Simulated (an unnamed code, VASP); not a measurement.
## One calculation of Cu2O, two programs

Contents of POSCAR:

```
Cu2O
1.0
    4.2314085345      0.0000000000      0.0000000000
    0.0000000000      4.2314085345      0.0000000000
    0.0000000000      0.0000000000      4.2314085345
Cu O
4 2
Direct
    0.7500000000      0.2500000000      0.7500000000
    0.7500000000      0.7500000000      0.2500000000
    0.2500000000      0.7500000000      0.7500000000
    0.2500000000      0.2500000000      0.2500000000
    0.5000000000      0.5000000000      0.5000000000
    0.0000000000      0.0000000000      0.0000000000
```

The input INCAR.step1:

```
SYSTEM = Cu2O
PREC = Accurate
ENCUT = 660
ISMEAR = -1
SIGMA = 0.05
LREAL = .FALSE.
LASPH = .TRUE.
NELM = 120
NBANDS = 37
GGA = PE
ALGO = Normal
EDIFF = 1E-5
LWAVE = .TRUE.
LCHARG = .FALSE.
GGA_COMPAT = .FALSE.
```

The input INCAR.step2:

```
SYSTEM = Cu2O
PREC = Accurate
ENCUT = 660
EDIFF = 1E-6
ISMEAR = -1
SIGMA = 0.05
LREAL = .FALSE.
LASPH = .TRUE.
NELM = 120
ALGO = Normal
ISIF = 2
LWAVE = .FALSE.
LCHARG = .FALSE.
METAGGA = R2SCAN
LMIXTAU = .TRUE.
IVDW = 13
VDW_S6 = 1.0
VDW_S8 = 0.6018749
VDW_A1 = 0.51559235
VDW_A2 = 5.77342911
NBANDS = 37
ISTART = 1
GGA_COMPAT = .FALSE.
```

Contents of KPOINTS:

```
regular mesh
0
G
  6 6 6
  0 0 0
```

input.yaml

```yaml
crystal:
  lattice:
    - [4.2314085345, 0.0, 0.0]
    - [0.0, 4.2314085345, 0.0]
    - [0.0, 0.0, 4.2314085345]
  atoms:
    - { symbol: Cu, position: [0.75, 0.25, 0.75] }
    - { symbol: Cu, position: [0.75, 0.75, 0.25] }
    - { symbol: Cu, position: [0.25, 0.75, 0.75] }
    - { symbol: Cu, position: [0.25, 0.25, 0.25] }
    - { symbol: O, position: [0.5, 0.5, 0.5] }
    - { symbol: O, position: [0.0, 0.0, 0.0] }
hamiltonian:
  xc: r2scan
  pseudopotentials: { kind: paw }
  dispersion: d4
kpoints:
  mp_grid: { grid: [6, 6, 6] }
scf:
  occupations: { method: fermi_dirac, width: 0.05 }
output:
  forces: true
  stress: true
  eigenvalues: true
```

Alike in both runs: task single point; functional r2SCAN; dispersion D4; k mesh 6 × 6 × 6; occupations fermi-dirac, width 0.05 eV; no spin polarisation.

|  | VASP | unnamed code |
| --- | --- | --- |
| version | VASP 6.6.1 | unnamed code |
| potentials or method | VASP PAW PBE potentials, release 64 (Cu, O) | unnamed-code PAW |
| plane-wave cutoff (eV) | 660 | 500 |
| valence electrons in the cell | 56 | 88 |

|  | VASP | unnamed code | unnamed code less VASP |
| --- | --- | --- | --- |
| gap on the k mesh at the Fermi level (eV) | 0.81 | 0.82 | +0.005 |
| least direct gap on the mesh (eV) | 0.81 | 0.82 | +0.005 |
| pressure (GPa) | 0.8 | 0.0 | -0.88 |

VASP's potentials were made for PBE, not for r2SCAN. VASP's potentials hold 56 valence electrons a cell and the unnamed code's 88, so a difference there can come from the potentials and not from the codes.

Time and hardware:

|  | VASP | unnamed code |
| --- | --- | --- |
| wall time | not given | 5.9 s |
| run on | 1 core | 2 threads |
| processor | Intel Xeon 8259CL | Arm Neoverse V1 |
| launch command | `mpirun -np 1 vasp_std > vasp.out` | `dft run input.yaml --threads 2 --pin off --max-ram 5120MiB --backend cpu --events-out ev --progress --plain --runs-dir out` |

Each time is that of a single run on a host shared with other jobs, which can slow it. A run may also have computed things that aren't shown. The unnamed code was a development build.
